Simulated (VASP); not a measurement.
# Cr (Im-3m) in VASP: a series of runs, part 2 of 2

VASP 6.6.1. The steps go on from the part before.

## (4) Single point, PBE

Input file INCAR:

```
SYSTEM = Cr
ALGO = Normal
EDIFF = 1E-6
ENCUT = 500
GGA = PE
GGA_COMPAT = .FALSE.
ISIF = 2
ISMEAR = 0
LASPH = .TRUE.
LCHARG = .FALSE.
LREAL = .FALSE.
LWAVE = .FALSE.
NBANDS = 19
NELM = 120
PREC = Accurate
SIGMA = 0.1
```

Input file KPOINTS:

```
k-points
0
G
  6 6 6
  0 0 0
```

Input file POSCAR:

```
Cr
1.0
    2.9688993551      0.0000000000      0.0000000000
    0.0000000000      2.9688993551      0.0000000000
    0.0000000000      0.0000000000      2.9688993551
Cr
2
Direct
    0.0000000000      0.0000000000      0.0000000000
    0.5000000000      0.5000000000      0.5000000000
```

Potentials or basis: VASP PAW PBE potentials, release 64 (Cr_pv).

The run is started by

```bash
cat potpaw_PBE.64/Cr_pv/POTCAR > POTCAR
mpirun -np 1 vasp_std > vasp.out
```

OUTCAR:

```text
SYSTEM = Cr
   EDIFF = 1E-6
   ENCUT = 500
   GGA = PE
   ISIF = 2
   ISMEAR = 0
   LASPH = .TRUE.
   LREAL = .FALSE.
   NELM = 120
   PREC = Accurate

 ion  position               nearest neighbor table
   1  0.000  0.000  0.000-   2 2.57   2 2.57   2 2.57   2 2.57   2 2.57   2 2.57   2 2.57   2 2.57

   2  0.500  0.500  0.500-   1 2.57   1 2.57   1 2.57   1 2.57   1 2.57   1 2.57   1 2.57   1 2.57

  LATTYP: Found a simple cubic cell.
 ALAT       =     2.9688993551

  Lattice vectors:

[... 639 lines left out ...]
------------------------ aborting loop because EDIFF is reached ----------------------------------------

  FORCE on cell =-STRESS in cart. coord.  units (eV):
  Direction    XX          YY          ZZ          XY          YZ          ZX
  --------------------------------------------------------------------------------------
  -------------------------------------------------------------------------------------
  Total       -4.1155184     -4.1155184     -4.1155184      0.0000000      0.0000000      0.0000000
  in kB     -251.9699208   -251.9699208   -251.9699208      0.0000000      0.0000000      0.0000000
  external PRESSURE =    -251.9699208 kB  Pullay stress =       0.0000000 kB

 VOLUME and BASIS-vectors are now :
 -----------------------------------------------------------------------------
  energy-cutoff  :      500.00
  volume of cell :       26.17
      direct lattice vectors                 reciprocal lattice vectors
     2.968899355  0.000000000  0.000000000     0.336825160  0.000000000  0.000000000
     0.000000000  2.968899355  0.000000000     0.000000000  0.336825160  0.000000000
     0.000000000  0.000000000  2.968899355     0.000000000  0.000000000  0.336825160

 POSITION                                       TOTAL-FORCE (eV/Angst)
 -----------------------------------------------------------------------------------
      0.00000      0.00000      0.00000         0.000000      0.000000      0.000000
      1.48445      1.48445      1.48445        -0.000000     -0.000000     -0.000000
 -----------------------------------------------------------------------------------
    total drift:                                0.000000      0.000000     -0.000000

  FREE ENERGIE OF THE ION-ELECTRON SYSTEM (eV)
  ---------------------------------------------------
  free  energy   TOTEN  =       -18.7897806100 eV

  energy  without entropy=      -18.7852762142  energy(sigma->0) =      -18.78752841
```

OSZICAR:

```text
N       E                     dE             d eps       ncg     rms          rms(c)
DAV:   1     0.234414249171E+03    0.23441E+03   -0.13632E+04   760   0.147E+03
DAV:   2    -0.144603011897E+02   -0.24887E+03   -0.24386E+03   772   0.425E+02
DAV:   3    -0.223383106209E+02   -0.78780E+01   -0.77706E+01   804   0.901E+01
DAV:   4    -0.224619879159E+02   -0.12368E+00   -0.12352E+00  1000   0.104E+01
DAV:   5    -0.224643369517E+02   -0.23490E-02   -0.23454E-02   868   0.117E+00    0.163E+01
DAV:   6    -0.188100803920E+02    0.36543E+01   -0.18413E+01   793   0.482E+01    0.321E+00
DAV:   7    -0.188066449490E+02    0.34354E-02   -0.62854E-01   823   0.664E+00    0.177E+00
DAV:   8    -0.187911799769E+02    0.15465E-01   -0.34653E-02   879   0.215E+00    0.296E-01
DAV:   9    -0.187898786011E+02    0.13014E-02   -0.11370E-02   811   0.109E+00    0.101E-01
DAV:  10    -0.187897873403E+02    0.91261E-04   -0.55538E-04   975   0.224E-01    0.587E-02
DAV:  11    -0.187897733770E+02    0.13963E-04   -0.17749E-05   972   0.298E-02    0.219E-02
DAV:  12    -0.187897804305E+02   -0.70535E-05   -0.21337E-06   767   0.109E-02    0.113E-03
DAV:  13    -0.187897806100E+02   -0.17957E-06   -0.45494E-08   482   0.157E-03
   1 F= -.18789781E+02 E0= -.18787528E+02  d E =-.450440E-02
```

stdout:

```text
POSCAR found type information on POSCAR Cr
 POSCAR found :  1 types and       2 ions
 scaLAPACK will be used
 LDA part: xc-table for (Slater+PW92), standard interpolation
 POSCAR, INCAR and KPOINTS ok, starting setup
 FFT: planning ... GRIDC
 FFT: planning ... GRID_SOFT
 FFT: planning ... GRID
 WAVECAR not read
 entering main loop
```

Wall time 16 s (1 thread of Intel Xeon 8259CL, shared host); peak memory 0.14 GiB.

Results:

```
Free energy            : -18.7898 eV
Pressure               : -25.2 GPa
Band gap on the k mesh : zero (band 12 reaches 10.15 eV, above the bottom of band 13 at 8.93 eV)
```

Levels at points of the mesh, in eV from the Fermi level:
```csv
k point,band 8,band 9,band 10,band 11,band 12,band 13,band 14,band 15,band 16,band 17
"(0.00, 0.00, 0.00)",-3.52,-3.52,-0.69,-0.69,-0.69,1.05,1.05,2.12,2.12,2.12
"(0.50, 0.00, 0.00)",-3.62,-1.37,-1.37,-0.27,-0.27,-0.27,-0.27,0.65,0.65,2.16
"(0.50, 0.50, 0.00)",-3.76,-1.99,-1.99,0.95,0.95,1.03,1.03,1.32,1.32,2.44
"(0.50, 0.50, 0.50)",-1.95,-1.95,-1.95,-1.95,-1.95,1.37,1.37,1.37,1.37,7.10
```

Caveat: the run has no spin polarisation. Spin polarisation is off, so any magnetic state and its effect on volume and gap are missing.
